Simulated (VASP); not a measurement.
# SnTe3 (Pm-3m) in VASP: a series of runs, part 2 of 3

VASP 6.6.1.

## 3. Single point, PBEsol

This run uses another cell than the first one, of 25.56 Å³/atom.

The input, INCAR:

```
PREC = Accurate
ENCUT = 500
EDIFF = 1E-6
ISMEAR = -1
SIGMA = 0.01
LREAL = False
LASPH = True
NELM = 120
ALGO = Normal
ISIF = 2
LWAVE = False
LCHARG = True
GGA = PS
LELF = True
LVHAR = True
NBANDS = 24
GGA_COMPAT = False
```

The input, KPOINTS:

```
regular mesh
0
Gamma
  5 5 5
```

The input, POSCAR:

```
SnTe3
1.0
    4.6758950821      0.0000000000      0.0000000000
    0.0000000000      4.6758950821      0.0000000000
    0.0000000000      0.0000000000      4.6758950821
Sn Te
1 3
Direct
    0.0000000000      0.0000000000      0.0000000000
    0.0000000000      0.5000000000      0.5000000000
    0.5000000000      0.0000000000      0.5000000000
    0.5000000000      0.5000000000      0.0000000000
```

Potentials or basis: VASP PAW PBE potentials, release 64 (Sn_d, Te).

Started as:

```console
> cat potpaw_PBE.64/Sn_d/POTCAR potpaw_PBE.64/Te/POTCAR > POTCAR
> mpirun -np 1 vasp_std > vasp.out
```

OUTCAR:

```text
PREC = Accurate
   ENCUT = 500
   EDIFF = 1E-6
   ISMEAR = -1
   LREAL = False
   LASPH = True
   NELM = 120
   ISIF = 2
   GGA = PS

 ion  position               nearest neighbor table
   1  0.000  0.000  0.000-   2 3.31   3 3.31   4 3.31   2 3.31   3 3.31   2 3.31   4 3.31   2 3.31
                             3 3.31   4 3.31   3 3.31   4 3.31
   2  0.000  0.500  0.500-   1 3.31   3 3.31   4 3.31   1 3.31   4 3.31   1 3.31   3 3.31   1 3.31
                             3 3.31   4 3.31   4 3.31   3 3.31
   3  0.500  0.000  0.500-   1 3.31   2 3.31   4 3.31   1 3.31   4 3.31   2 3.31   4 3.31   4 3.31
                             1 3.31   2 3.31   1 3.31   2 3.31
   4  0.500  0.500  0.000-   1 3.31   2 3.31   3 3.31   2 3.31   3 3.31   1 3.31   3 3.31   3 3.31
                             1 3.31   2 3.31   2 3.31   1 3.31

  LATTYP: Found a simple cubic cell.
 ALAT       =     4.6758950821

  Lattice vectors:

 A1 = (   4.6758950821,   0.0000000000,   0.0000000000)
 A2 = (   0.0000000000,   4.6758950821,   0.0000000000)
 A3 = (   0.0000000000,   0.0000000000,   4.6758950821)

Analysis of symmetry for initial positions (statically):
=====================================================================
 Subroutine PRICEL returns:
 Original cell was already a primitive cell.

 Routine SETGRP: Setting up the symmetry group for a
 simple cubic supercell.

 Subroutine GETGRP returns: Found 48 space group operations
 (whereof 48 operations were pure point group operations)
 out of a pool of 48 trial point group operations.

The static configuration has the point symmetry O_h .

Analysis of symmetry for dynamics (positions and initial velocities):
=====================================================================
 Subroutine PRICEL returns:
 Original cell was already a primitive cell.

 Routine SETGRP: Setting up the symmetry group for a
 simple cubic supercell.

 Subroutine GETGRP returns: Found 48 space group operations
 (whereof 48 operations were pure point group operations)
 out of a pool of 48 trial point group operations.

The dynamic configuration has the point symmetry O_h .

 Subroutine INISYM returns: Found 48 space group operations
 (whereof 48 operations are pure point group operations),
 and found     1 'primitive' translations

----------------------------------------------------------------------------------------

                                     Primitive cell

  volume of cell :     102.2337

  direct lattice vectors                    reciprocal lattice vectors
     4.675895082  0.000000000  0.000000000     0.213862797  0.000000000  0.000000000
     0.000000000  4.675895082  0.000000000     0.000000000  0.213862797  0.000000000
     0.000000000  0.000000000  4.675895082     0.000000000  0.000000000  0.213862797

  length of vectors
     4.675895082  4.675895082  4.675895082     0.213862797  0.213862797  0.213862797

  position of ions in fractional coordinates (direct lattice)
     0.000000000  0.000000000  0.000000000
     0.000000000  0.500000000  0.500000000
     0.500000000  0.000000000  0.500000000
     0.500000000  0.500000000  0.000000000

  ion indices of the primitive-cell ions
   primitive index   ion index
                 1           1
                 2           2
                 3           3
                 4           4

[... 25 lines left out ...]

 Following reciprocal coordinates:
            Coordinates               Weight
  0.000000  0.000000  0.000000      1.000000
  0.200000  0.000000  0.000000      6.000000
  0.400000  0.000000  0.000000      6.000000
  0.200000  0.200000  0.000000     12.000000
  0.400000  0.200000  0.000000     24.000000
  0.400000  0.400000  0.000000     12.000000
  0.200000  0.200000  0.200000      8.000000
  0.400000  0.200000  0.200000     24.000000
  0.400000  0.400000  0.200000     24.000000
  0.400000  0.400000  0.400000      8.000000
   k-points           NKPTS =     10   k-points in BZ     NKDIM =     10   number of bands    NBANDS=     24
   number of dos      NEDOS =    301   number of ions     NIONS =      4
   total plane-waves  NPLWV =  46656
   dimension x,y,z NGX =    36 NGY =   36 NGZ =   36
   dimension x,y,z NGXF=    72 NGYF=   72 NGZF=   72
   ions per type =               1   3
   NGX,Y,Z   is equivalent  to a cutoff of  12.80, 12.80, 12.80 a.u.
   NGXF,Y,Z  is equivalent  to a cutoff of  25.60, 25.60, 25.60 a.u.
 SYSTEM =  unknown system
   PREC   = accura    normal or accurate (medium, high low for compatibility)
   ISTART =      0    job   : 0-new  1-cont  2-samecut
   ICHARG =      2    charge: 1-file 2-atom 10-const
   ISPIN  =      1    spin polarized calculation?
   LNONCOLLINEAR =      F non collinear calculations
   LSORBIT =      F    spin-orbit coupling
   LASPH  =      T    aspherical Exc in radial PAW
   ENCUT  =  500.0 eV  36.75 Ry    6.06 a.u.   8.53  8.53  8.53*2*pi/ulx,y,z
   NELM   =    120;   NELMIN=  2; NELMDL= -5     # of ELM steps
   EDIFF  = 0.1E-05   stopping-criterion for ELM
   LREAL  =      F    real-space projection
   EDIFFG = 0.1E-04   stopping-criterion for IOM
   NSW    =      0    number of steps for IOM
   IBRION =     -1    ionic relax: 0-MD 1-quasi-New 2-CG
   NFREE  =      0    steps in history (QN), initial steepest desc. (CG)
   ISIF   =      2    stress and relaxation
   ISYM   =      2    0-nonsym 1-usesym 2-fastsym
   POTIM  = 0.5000    time-step for ionic-motion
   TEBEG  =    0.0;   TEEND  =   0.0 temperature during run
   PSTRESS=    0.0 pullay stress
   NELECT =      32.0000    total number of electrons
   NUPDOWN=      -1.0000    fix difference up-down
   EMIN   =  10.00;   EMAX   =-10.00  energy-range for DOS
   EFERMI =   0.00;   METHOD = LEGACY
   ISMEAR =    -1;   SIGMA  =   0.01  broadening in eV -4-tet -1-fermi 0-gaus
   EFERMI_NEDOS =   21; number of points for ismear=-14 and -15
   IALGO  =     38    algorithm
   IMIX   =      4    mixing-type and parameters
     AMIX     =   0.40;   BMIX     =  1.00
     AMIX_MAG =   1.60;   BMIX_MAG =  1.00
  volume/ion in A,a.u.               =      25.56       172.48
  Fermi-wavevector in a.u.,A,eV,Ry     =   1.111544  2.100514 16.810413  1.235530
  Thomas-Fermi vector in A             =   2.248108
   LORBIT       =      0    0 simple, 1 ext, 2 COOP (PROOUT), +10 PAW based schemes
   GGA     = PS    functional components
   LHFCALC =     F    Hartree Fock is set to
   AEXX    =    0.0000 exact exchange contribution
   IVDW    =     0    specifies the selected vdW correction
   LEPSILON=     F    determine dielectric tensor
   LRPA    =     F    only Hartree local field effects (RPA)
 non-spin polarized calculation
  energy-cutoff  :      500.00
  volume of cell :      102.23
 maximum number of plane-waves:      2613
 NGX is ok and might be reduce to    36

 number of electron      31.9999981 magnetization

 Free energy of the ion-electron system (eV)
  ---------------------------------------------------
  ext. energy  EPLUGINS =         0.00000000
  ---------------------------------------------------
  free energy    TOTEN  =       -13.89196784 eV

  energy without entropy =      -13.88931199  energy(sigma->0) =      -13.89063992

 E-fermi :   9.1827     XC(G=0): -10.6956

 val. band max:        9.1810256150   @ k =   0.4000   0.2000   0.0000
 cond. band min:       9.2611889764   @ k =   0.2000   0.0000   0.0000
 fundamental gap:      0.0801633614
 Fermi energy:         9.1826879379

 k-point     1 :       0.0000    0.0000    0.0000
  band No.  band energies     occupation
      1     -12.4839      2.00000
      2     -12.4839      2.00000
      3     -12.4817      2.00000
      4     -12.4817      2.00000
      5     -12.4817      2.00000
      6      -5.1713      2.00000
[... 259 lines left out ...]
     23      16.5775      0.00000
     24      16.5775      0.00000

------------------------ aborting loop because EDIFF is reached ----------------------------------------

  FORCE on cell =-STRESS in cart. coord.  units (eV):
  Direction    XX          YY          ZZ          XY          YZ          ZX
  --------------------------------------------------------------------------------------
  -------------------------------------------------------------------------------------
  Total        3.1975239      3.1975239      3.1975239     -0.0000000      0.0000000      0.0000000
  in kB       50.1106589     50.1106589     50.1106589     -0.0000000      0.0000000      0.0000000
  external PRESSURE =      50.1106589 kB  Pullay stress =       0.0000000 kB

 VOLUME and BASIS-vectors are now :
 -----------------------------------------------------------------------------
  energy-cutoff  :      500.00
  volume of cell :      102.23
      direct lattice vectors                 reciprocal lattice vectors
     4.675895082  0.000000000  0.000000000     0.213862797  0.000000000  0.000000000
     0.000000000  4.675895082  0.000000000     0.000000000  0.213862797  0.000000000
     0.000000000  0.000000000  4.675895082     0.000000000  0.000000000  0.213862797

 POSITION                                       TOTAL-FORCE (eV/Angst)
 -----------------------------------------------------------------------------------
      0.00000      0.00000      0.00000         0.000000      0.000000      0.000000
      0.00000      2.33795      2.33795         0.000000      0.000000      0.000000
      2.33795      0.00000      2.33795         0.000000      0.000000      0.000000
      2.33795      2.33795      0.00000         0.000000      0.000000      0.000000
 -----------------------------------------------------------------------------------
    total drift:                               -0.000000     -0.000000      0.000000

  FREE ENERGIE OF THE ION-ELECTRON SYSTEM (eV)
  ---------------------------------------------------
  free  energy   TOTEN  =       -13.8919678437 eV

  energy  without entropy=      -13.8893119944  energy(sigma->0) =      -13.89063992
```

OSZICAR:

```text
N       E                     dE             d eps       ncg     rms          rms(c)
DAV:   1     0.235995078296E+03    0.23600E+03   -0.13269E+04   488   0.138E+03
DAV:   2     0.135534330572E+02   -0.22244E+03   -0.20867E+03   496   0.375E+02
DAV:   3    -0.129036021423E+02   -0.26457E+02   -0.24746E+02   608   0.106E+02
DAV:   4    -0.139193994816E+02   -0.10158E+01   -0.10135E+01   552   0.213E+01
DAV:   5    -0.139533806660E+02   -0.33981E-01   -0.33979E-01   688   0.448E+00    0.132E+01
DAV:   6    -0.139067260135E+02    0.46655E-01   -0.49760E-02   584   0.209E+00    0.825E+00
DAV:   7    -0.138933782014E+02    0.13348E-01   -0.60701E-02   592   0.177E+00    0.279E-01
DAV:   8    -0.138919700045E+02    0.14082E-02   -0.89243E-03   584   0.861E-01    0.230E-01
DAV:   9    -0.138919776298E+02   -0.76252E-05   -0.28275E-04   600   0.106E-01    0.773E-02
DAV:  10    -0.138919698986E+02    0.77311E-05   -0.29883E-05   608   0.460E-02    0.182E-02
DAV:  11    -0.138919680454E+02    0.18532E-05   -0.23565E-06   472   0.923E-03    0.110E-02
DAV:  12    -0.138919678437E+02    0.20174E-06   -0.17774E-07   288   0.324E-03
   1 F= -.13891968E+02 E0= -.13890640E+02  d E =-.265585E-02
```

Run time: 25 s. Hardware: 1 thread of Intel Xeon 8481C, shared host; peak memory 0.21 GiB.

Results:

```
Free energy            : -13.8920 eV
Pressure               : 5.0 GPa
Band gap on the k mesh : zero (bands 16 and 17 overlap by 2.04 eV)
```

Caveat: the cell stands under pressure; the PAW data sets were made with another functional, which shifts forces and pressure a little; spin-orbit coupling is left out, which moves the levels of the heavy elements.

## 4. Single point, PBEsol

This run uses another cell than the first one, of 21.94 Å³/atom.

The input, INCAR:

```
PREC     = Accurate       # precision mode
ENCUT    = 500            # plane-wave cutoff, eV
EDIFF    = 1E-6           # SCF threshold, eV
ISMEAR   = -1             # smearing method
SIGMA    = 0.01           # smearing width, eV
LREAL    = F              # projectors in reciprocal space
LASPH    = T              # aspherical terms in the spheres
NELM     = 120            # most SCF steps
ALGO     = Normal         # electronic algorithm
ISIF     = 2              # what is computed and relaxed
LWAVE    = F              # write WAVECAR
LCHARG   = T              # write CHGCAR
GGA      = PS             # functional
LELF     = T              # ELF
LVHAR    = T            
NBANDS   = 24             # bands
GGA_COMPAT= F
```

The input, KPOINTS:

```
Automatic mesh
0
Gamma
  5 5 5
```

The input, POSCAR:

```
SnTe3
1.0
    4.4439121611      0.0000000000      0.0000000000
    0.0000000000      4.4439121611      0.0000000000
    0.0000000000      0.0000000000      4.4439121611
Sn Te
1 3
Direct
    0.0000000000      0.0000000000      0.0000000000
    0.0000000000      0.5000000000      0.5000000000
    0.5000000000      0.0000000000      0.5000000000
    0.5000000000      0.5000000000      0.0000000000
```

Started as:

```console
> cat potpaw_PBE.64/Sn_d/POTCAR potpaw_PBE.64/Te/POTCAR > POTCAR
> mpirun -np 1 vasp_std > vasp.out
```

Wall time 23 s (1 thread of Intel Xeon 8481C, shared host); peak memory 0.18 GiB.

The run converged. Its results:

```
Free energy            : -12.8388 eV
Pressure               : 20.1 GPa
Band gap on the k mesh : zero (bands 16 and 17 overlap by 2.69 eV)
```

Levels at points of the mesh, in eV from the Fermi level:
```csv
k point,band 14,band 15,band 16,band 17,band 18,band 19
"(0.00, 0.00, 0.00)",-1.11,-1.11,0.21,0.21,0.21,3.91
```

Caveat: the cell stands under pressure; the PAW data sets were made with another functional, which shifts forces and pressure a little; spin-orbit coupling is left out, which moves the levels of the heavy elements.

[end of part 2 of 3]

The gap in the log of VASP goes by the Fermi energy; the results here count the filled bands.